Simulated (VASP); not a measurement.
Wanted: the native input for a VASP 6.6.1 run.

| Quantity | Value |
| --- | --- |
| Task | single point |
| Functional | PBE |
| Dispersion | D3(BJ) |
| Potentials or basis | VASP PAW PBE potentials, release 64 (Si, O) |
| Cutoff | 520 eV |
| k mesh | 6 × 6 × 6 |
| Occupations | gaussian, width 0.1 eV |
| Spin | no spin polarisation |
| Dipole correction | no |
| Further INCAR settings | ALGO = Normal; EDIFF = 1e-07; NBANDS = 25 |

The structure of SiO2 lies in POSCAR:

```
SiO2
1.0
   -2.6231180642      3.1173846303      2.3583930149
    2.6231180642     -3.1173846303      2.3583930149
    2.6231180642      3.1173846303     -2.3583930149
Si O
2 4
Direct
    0.7500000000      0.7500000000      0.0000000000
    0.2500000000      0.2500000000      0.0000000000
    0.8692941613      0.8365871844      0.7058813457
    0.3692941613      0.6634128156      0.0327069768
    0.6307058387      0.3365871844      0.9672930232
    0.1307058387      0.1634128156      0.2941186543
```

One way to write it, as run:

INCAR

```
SYSTEM = SiO2
  PREC = Accurate
  ENCUT = 520
  EDIFF = 1E-7
  ISMEAR = 0
  SIGMA = 0.1
  LREAL = .FALSE.
  LASPH = .TRUE.
  NELM = 80
  ALGO = Normal
  ISIF = 2
  LWAVE = .FALSE.
  LCHARG = .FALSE.
  GGA = PE
  IVDW = 12
  NBANDS = 25
```

KPOINTS

```
regular mesh
0
G
  6 6 6
  0 0 0
```

Potentials or basis: VASP PAW PBE potentials, release 64 (Si, O).

Launch:

```console
$ cat potpaw_PBE.64/Si/POTCAR potpaw_PBE.64/O/POTCAR > POTCAR
$ mpirun -np 1 vasp_std > vasp.out
```

Results of the run:

```yaml
Pressure: 0.5 GPa
Largest_force: 0.094 eV/Å
Band_gap_on_the_k_mesh: 4.83 eV (least direct gap 5.27 eV)
Dispersion_energy_per_atom: -0.138 eV
```

It took 2.2 min on 1 thread of Intel Xeon 8259CL, on a shared host, peak memory 0.24 GiB.
